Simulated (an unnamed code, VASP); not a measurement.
Two plane-wave programs on Al3Cu

Contents of INCAR:

```
ALGO = Fast ; EDIFF = 1E-6
ENCUT = 520 ; ISIF = 2
ISMEAR = 0 ; LASPH = T
LCHARG = F ; LREAL = F
LWAVE = F ; NBANDS = 18
NELM = 100 ; PREC = Accurate
SIGMA = 0.1
```

The input KPOINTS:

```
k-points
0
Gamma
  12 12 12
```

The input POSCAR:

```
Al3Cu
1.0
    3.9288933396      0.0000000000      0.0000000000
    0.0000000000      3.9288933396      0.0000000000
    0.0000000000      0.0000000000      3.9288933396
Al Cu
3 1
Direct
    0.0000000000      0.5000000000      0.5000000000
    0.5000000000      0.0000000000      0.5000000000
    0.5000000000      0.5000000000      0.0000000000
    0.0000000000      0.0000000000      0.0000000000
```

Input for the unnamed code:

```yaml
crystal:
  lattice:
    - [3.9288933396, 0.0, 0.0]
    - [0.0, 3.9288933396, 0.0]
    - [0.0, 0.0, 3.9288933396]
  atoms:
    - { symbol: Al, position: [0.0, 0.5, 0.5] }
    - { symbol: Al, position: [0.5, 0.0, 0.5] }
    - { symbol: Al, position: [0.5, 0.5, 0.0] }
    - { symbol: Cu, position: [0.0, 0.0, 0.0] }
basis:
  ecutwfc: 420
kpoints:
  mp_grid: { grid: [12, 12, 12] }
  band_path:
    path:
      - [[0.0, 0.0, 0.0], [0.0, 0.5, 0.0], [0.5, 0.5, 0.0], [0.0, 0.0, 0.0], [0.5, 0.5, 0.5], [0.0, 0.5, 0.0]]
      - [[0.5, 0.5, 0.5], [0.5, 0.5, 0.0]]
    npoints: 14
hamiltonian:
  xc: lda
scf:
  occupations: { method: gaussian, width: 0.1 }
  n_extra_bands: 10
output:
  forces: true
  stress: true
  eigenvalues: true
  populations: true
  dos: { projected: true, de: 0.02, nscf_kmesh: { grid: [18, 18, 18] } }
  bader: true
  write_density: true
  write_potential: true
  elf: true
  volumetric_format: npy
```

Alike in both runs: task single point; functional LDA; k mesh 12 × 12 × 12; occupations gaussian, width 0.1 eV; no spin polarisation.

|  | VASP | unnamed code |
| --- | --- | --- |
| version | VASP 6.6.1 | unnamed code |
| potentials or method | VASP PAW LDA potentials, release 64 (Al, Cu), cutoff 520 eV | scalar-relativistic, plane waves, PAW |
| valence electrons in the cell | 20 | 28 |

```tsv
	VASP	unnamed code	unnamed code less VASP
gap on the k mesh at the Fermi level (eV)	none	none	-
pressure (GPa)	-5.2	-5.4	-0.13
```

LDA's correlation is that of Perdew and Zunger in VASP and of Perdew and Wang (1992) in the unnamed code. A gap of «none» marks a metal or a gap that the smearing closes. VASP's potentials hold 20 valence electrons a cell and the unnamed code's 28, so a difference there can come from the potentials and not from the codes.

Cost of the runs:

|  | unnamed code | VASP |
| --- | --- | --- |
| wall time | 44 s | not given |
| run on | 1 thread | 1 core |
| processor | Arm Neoverse V1 | Intel Xeon 8259CL |
| launch command | `dft run input.yaml --threads 1 --pin off --max-ram 2560MiB --backend cpu --events-out ev --progress --plain --runs-dir out` | `mpirun -np 1 vasp_std > vasp.out` |

Each time is that of a single run on a host shared with other jobs, which can slow it. A run may also have computed things that aren't shown. The unnamed code was a development build.
